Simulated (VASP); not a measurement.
A run of VASP 6.6.1:

INCAR

```
ALGO = Normal ; EDIFF = 1E-7
ENCUT = 520 ; GGA = PE
ISIF = 2 ; ISMEAR = -1
LASPH = True ; LCHARG = False
LREAL = False ; LWAVE = False
NBANDS = 35 ; NELM = 100
PREC = Accurate ; SIGMA = 0.02
```

The input KPOINTS:

```
k-points
0
Gamma
  4 4 6
```

The input POSCAR:

```
SnTe2
1.0
    6.9585660208      0.0000000000      0.0000000000
    0.0000000000      6.9585660208      0.0000000000
    0.0000000000      0.0000000000      4.4179121918
Sn Te
2 4
Direct
    0.0000000000      0.0000000000      0.0000000000
    0.5000000000      0.5000000000      0.5000000000
    0.3023537548      0.3023537548      0.0000000000
    0.1976462452      0.8023537548      0.5000000000
    0.8023537548      0.1976462452      0.5000000000
    0.6976462452      0.6976462452      0.0000000000
```

Potentials or basis: VASP PAW PBE potentials, release 64 (Sn_d, Te).

The run is started by

```bash
$ cat potpaw_PBE.64/Sn_d/POTCAR potpaw_PBE.64/Te/POTCAR > POTCAR
$ mpirun -np 1 vasp_std > vasp.out
```

Hardware: 1 thread of Oxide Virtual Turin-like Processor, with other jobs on the host.

How long does it take, and how much memory?

Run time: 3 min on 1 thread of Oxide Virtual Turin-like Processor, with other jobs on the host, peak memory 0.36 GiB. Counts: scf iterations 13, k points 24.
